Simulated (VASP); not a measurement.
Wanted: the native input for a VASP 6.6.1 run.

```
Task                   : relaxation of cell and atoms
Functional             : PBE
Potentials or basis    : VASP PAW PBE potentials, release 64 (Sn_d, Te, Se)
Cutoff                 : 600 eV
k mesh                 : 3 × 3 × 6
Occupations            : gaussian, width 0.1 eV
Spin                   : no spin polarisation
Dipole correction      : no
Further INCAR settings : ALGO = Normal; EDIFF = 1e-06; IBRION = 2; EDIFFG = -0.04; NSW = 90; ISIF = 3
```

The structure of Sn2Te3Se lies in POSCAR:

```
Sn2Te3Se
1.0
   10.1721035308      0.0000000000      0.0000000000
   -5.0860517654      8.8093000676      0.0000000000
    0.0000000000      0.0000000000      3.0758413356
Sn Te Se
2 3 1
Direct
    0.3333333333      0.6666666667      0.5000000000
    0.6666666667      0.3333333333      0.5000000000
    0.5000000000      0.0000000000      0.5000000000
    0.0000000000      0.5000000000      0.5000000000
    0.5000000000      0.5000000000      0.5000000000
    0.0000000000      0.0000000000      0.5000000000
```

The cell was generated, and may not be a known phase.

These files were run (other wordings do the same):

INCAR

```
SYSTEM = Sn2Te3Se
  PREC = Accurate
  ENCUT = 600
  EDIFF = 1E-6
  ISMEAR = 0
  SIGMA = 0.1
  LREAL = .FALSE.
  LASPH = .TRUE.
  NELM = 80
  ALGO = Normal
  ISIF = 3
  LWAVE = .FALSE.
  LCHARG = .FALSE.
  GGA = PE
  IBRION = 2
  NSW = 90
  EDIFFG = -0.04
```

KPOINTS

```
Automatic mesh
0
G
  3 3 6
  0 0 0
```

Potentials or basis: VASP PAW PBE potentials, release 64 (Sn_d, Te, Se).

Command:

```bash
$ cat potpaw_PBE.64/Sn_d/POTCAR potpaw_PBE.64/Te/POTCAR potpaw_PBE.64/Se/POTCAR > POTCAR
$ mpirun -np 1 vasp_std > vasp.out
```

Results of the run:

```yaml
Relaxed_volume: 45.87 Å³/atom
Relaxed_cell: a = 10.538 Å, b = 10.538 Å, c = 2.862 Å, α = 90.00°, β = 90.00°, γ = 120.00°
Space_group_after_relaxing_to_0.1_Å: P6/mmm (No. 191)
Energy_gained_by_relaxing: 76.3 meV/atom
Ionic_steps: 10
Pressure_after_relaxing: 0.0 GPa
Band_gap_on_the_k_mesh: zero (bands 26 and 27 overlap by 1.55 eV)
```

Caveat: spin-orbit coupling is left out, which moves the levels of the heavy elements.

Run time: 35 min on 1 thread of Intel Xeon 8259CL, with other jobs on the host, peak memory 0.6 GiB.
